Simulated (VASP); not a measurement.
Set up this calculation in VASP 6.6.1, as the native input.

```yaml
Task: single point
Functional: r2SCAN
Potentials_or_basis: VASP PAW PBE potentials, release 64 (Ni, Ge_d)
Cutoff: 520 eV
k_mesh: 8 × 8 × 8
Occupations: gaussian, width 0.1 eV
Spin: no spin polarisation
Dipole_correction: no
Further_INCAR_settings: ALGO = Normal; EDIFF = 1e-07; NBANDS = 30
```

Crystal: Ni3Ge.

```
CELL_PARAMETERS angstrom
3.49213 0.03304 0.01335
0.03304 3.51891 -0.03450
0.01335 -0.03450 3.51994
ATOMIC_POSITIONS crystal
Ni 0.47395 0.02326 0.51244
Ni 0.97756 0.46256 0.49582
Ni 0.46633 0.50021 0.96366
Ge 0.99678 0.02759 0.99531
```

This cell differs from its parent crystal: atoms moved at random and the cell strained at random.

One way to write it, as run:

POSCAR

```
Ni3Ge
1.0
    3.4921308755      0.0330371922      0.0133476459
    0.0330371922      3.5189143404     -0.0344976617
    0.0133476459     -0.0344976617      3.5199447481
Ni Ge
3 1
Direct
    0.4739496166      0.0232595574      0.5124385135
   -0.0224428142      0.4625648026      0.4958186937
    0.4663278887      0.5002115001     -0.0363427871
   -0.0032233850      0.0275891387     -0.0046931609
```

INCAR.step1

```
PREC = Accurate
ENCUT = 520
ISMEAR = 0
SIGMA = 0.1
LREAL = False
LASPH = True
NELM = 100
NBANDS = 30
GGA = PE
ALGO = Normal
EDIFF = 1E-4
LWAVE = True
LCHARG = False
```

INCAR.step2

```
PREC = Accurate
ENCUT = 520
EDIFF = 1E-7
ISMEAR = 0
SIGMA = 0.1
LREAL = False
LASPH = True
NELM = 100
ALGO = Normal
ISIF = 2
LWAVE = False
LCHARG = False
METAGGA = R2SCAN
LMIXTAU = True
NBANDS = 30
ISTART = 1
```

KPOINTS

```
regular mesh
0
Gamma
  8 8 8
```

Potentials or basis: VASP PAW PBE potentials, release 64 (Ni, Ge_d).

Run with:

```bash
$ cat potpaw_PBE.64/Ni/POTCAR potpaw_PBE.64/Ge_d/POTCAR > POTCAR
$ cp INCAR.step1 INCAR
$ mpirun -np 1 vasp_std > vasp.out
$ cp INCAR.step2 INCAR
$ mpirun -np 1 vasp_std > vasp.out
```

Results of the run:

```
Pressure               : 11.2 GPa
Largest force          : 2.513 eV/Å
Band gap on the k mesh : zero (bands 22 and 23 overlap by 0.25 eV)
```

Caveat: the cell differs from its parent crystal (atoms moved at random and the cell strained at random); the cell stands under pressure; the PAW data sets were made with another functional, which shifts forces and pressure a little.

It took 24 min on 1 thread of Intel(R) Xeon(R) Platinum 8259CL CPU @ 2.50GHz (Skylake/Cascade Lake), with other jobs on the host, peak memory 0.39 GiB.
